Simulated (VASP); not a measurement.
Set up this calculation in VASP 6.6.1, as the native input.

| Quantity | Value |
| --- | --- |
| Task | single point |
| Functional | PBE |
| Potentials or basis | VASP PAW PBE potentials, release 64 (Ga_d, P) |
| Cutoff | 500 eV |
| k mesh | 8 × 8 × 8 |
| Occupations | gaussian, width 0.05 eV |
| Spin | no spin polarisation |
| Dipole correction | no |
| Further INCAR settings | ALGO = Normal; EDIFF = 1e-06; NBANDS = 16 |

The structure of GaP lies in POSCAR:

```
GaP
1.0
    0.0000000000      2.7628588240      2.7628588240
    2.7525368110      0.0103220130      2.7525368110
    2.7525368110      2.7525368110      0.0103220130
Ga P
1 1
Direct
    0.0000000000      0.0000000000      0.0000000000
    0.7500000000      0.7500000000      0.7500000000
```

This cell differs from its parent crystal: strain +0.0075 x Voigt [0, 0, 0, 1, 0, 0].

One way to write it, as run:

INCAR

```
PREC     = Accurate       # precision mode
ENCUT    = 500            # plane-wave cutoff, eV
EDIFF    = 1E-6           # SCF threshold, eV
ISMEAR   = 0              # smearing method
SIGMA    = 0.05           # smearing width, eV
LREAL    = F              # projectors in reciprocal space
LASPH    = T              # aspherical terms in the spheres
NELM     = 120            # most SCF steps
ALGO     = Normal         # electronic algorithm
ISIF     = 2              # what is computed and relaxed
LWAVE    = F              # write WAVECAR
LCHARG   = F              # write CHGCAR
GGA      = PE             # functional
NBANDS   = 16             # bands
GGA_COMPAT= F
```

KPOINTS

```
Automatic mesh
0
Gamma
  8 8 8
```

Potentials or basis: VASP PAW PBE potentials, release 64 (Ga_d, P).

Run with:

```console
$ cat potpaw_PBE.64/Ga_d/POTCAR potpaw_PBE.64/P/POTCAR > POTCAR
$ mpirun -np 1 vasp_std > vasp.out
```

Results of the run:

The pressure is 0.0 GPa and the largest force is 0.050 eV/Å. The band gap on the k mesh is 1.54 eV, indirect (least direct gap 1.57 eV).

Caveat: the cell differs from its parent crystal (strain +0.0075 x Voigt [0, 0, 0, 1, 0, 0]).

Wall time 85 s on 1 thread of Intel Xeon 8259CL, with other jobs on the host, peak memory 0.2 GiB.
